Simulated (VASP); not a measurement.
Crystal: Co.

```
CELL_PARAMETERS angstrom
0.00000 2.46343 2.46343
2.46343 0.00000 2.46343
2.46343 2.46343 0.00000
ATOMIC_POSITIONS crystal
Co 0.12500 0.12500 0.12500
Co 0.87500 0.87500 0.87500
```

* Program: VASP 6.6.1
* Task: relaxation of cell and atoms
* Functional: RPBE
* Potentials or basis: VASP PAW PBE potentials, release 64 (Co)
* Cutoff: 600 eV
* k mesh: 11 × 11 × 11
* Occupations: fermi-dirac, width 0.1 eV
* Spin: no spin polarisation

At the start: pressure 2.5 GPa; volume 14.95 Å³/atom.

Problem. How do energy, volume and symmetry change on relaxing?

Solution. Over 3 steps the energy falls by 2.4 meV/atom and the volume is 15.27 Å³/atom (+2.1 %); space group Fd-3m (No. 227, to 0.05 Å).

Step by step:
```tsv
step	energy change (eV)	largest force (eV/Å)	pressure (GPa)	volume (Å³)
1	0.0000	0.0000	2.50	29.90
2	-0.0032	0.0000	-1.42	30.92
3	-0.0049	0.0000	-0.02	30.53
```

Final structure:
```
Co
1.0
     0.00000    2.48077    2.48077
     2.48077    0.00000    2.48077
     2.48077    2.48077    0.00000
Co
2
Direct
  0.12500 0.12500 0.12500
  0.87500 0.87500 0.87500
```

Caveat: the PAW data sets were made with another functional, which shifts forces and pressure a little; the run has no spin polarisation.

Timing: the RPBE cell relaxation behind this (2 atoms in its input) needed 82 s (wall time) on one MPI rank of AMD EPYC 7R13. The command was `mpirun -np 1 vasp_std > vasp.out`. The host was shared with other jobs.
